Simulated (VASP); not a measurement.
# Hf: single point with r2SCAN+rVV10

The system is Hf.

```
Hf
1.0
     0.00000    2.23017    2.23017
     2.23017    0.00000    2.23017
     2.23017    2.23017    0.00000
Hf
1
Direct
  0.00000 0.00000 0.00000
```

This isn't the form of Hf at room conditions, which is hcp.

- Program: VASP 6.6.1
- Task: single point
- Functional: r2SCAN
- Dispersion: rVV10
- Potentials or basis: VASP PAW PBE potentials, release 64 (Hf_pv)
- Cutoff: 550 eV
- k mesh: 16 × 16 × 16
- Occupations: gaussian, width 0.1 eV
- Spin: no spin polarisation

```
Pressure               : 0.0 GPa
Band gap on the k mesh : zero (bands 5 and 6 overlap by 2.05 eV)
```

Levels at points of the mesh, in eV from the Fermi level:
```csv
k point,band 2,band 3,band 4,band 5,band 6,band 7,band 8,band 9
"(0.00, 0.00, 0.00)",-31.06,-31.06,-7.59,1.61,1.61,1.61,4.64,4.64
"(0.50, 0.00, 0.00)",-31.17,-31.17,-3.76,0.39,1.41,1.41,6.76,6.76
"(0.50, 0.50, 0.00)",-31.37,-31.37,-3.36,-2.20,2.48,6.83,7.35,7.35
```

It took 3.7 min on 1 thread of Intel(R) Xeon(R) Processor (Emerald Rapids) (shared host), peak memory 0.24 GiB.

Caveat: the PAW data sets were made with another functional, which shifts forces and pressure a little; spin-orbit coupling is left out, which moves the levels of the heavy elements.
